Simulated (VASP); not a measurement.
## BaO: single point with PBEsol

BaO:

```
Ba O
1.0
     0.00000    2.75000    2.75000
     2.75000    0.00000    2.75000
     2.75000    2.75000    0.00000
Ba O
1 1
Direct
  0.00000 0.00000 0.00000
  0.50000 0.50000 0.50000
```

```
Program                : VASP 6.6.1
Task                   : single point
Functional             : PBEsol
Potentials or basis    : VASP PAW PBE potentials, release 64 (Ba_sv, O)
Cutoff                 : 600 eV
k mesh                 : 6 × 6 × 6
Occupations            : fermi-dirac, width 0.05 eV
Spin                   : no spin polarisation
Dipole correction      : no
Further INCAR settings : ALGO = Normal; EDIFF = 1e-06; NBANDS = 15
```

| Item | Value |
| --- | --- |
| Pressure | 1.4 GPa |
| Band gap on the k mesh | 1.79 eV, direct |

Levels at points of the mesh, in eV from the valence-band top:
```csv
k point,band 5,band 6,band 7,band 8,band 9,band 10,band 11,band 12
"(0.00, 0.00, 0.00)",-10.29,-0.41,-0.41,-0.41,3.45,4.62,4.62,4.62
"(0.50, 0.00, 0.00)",-10.42,-2.15,-1.61,-1.61,4.88,7.20,7.20,8.12
"(0.50, 0.50, 0.00)",-10.93,-0.20,-0.20,0.00,1.79,6.01,8.99,9.34
```

Run time: 16 s on 1 thread of Intel Xeon 8259CL, on a shared host, peak memory 0.18 GiB.

Caveat: the PAW data sets were made with another functional, which shifts forces and pressure a little; spin-orbit coupling is left out, which moves the levels of the heavy elements. A hybrid or GW would open this gap; PBEsol tends to underestimate it.
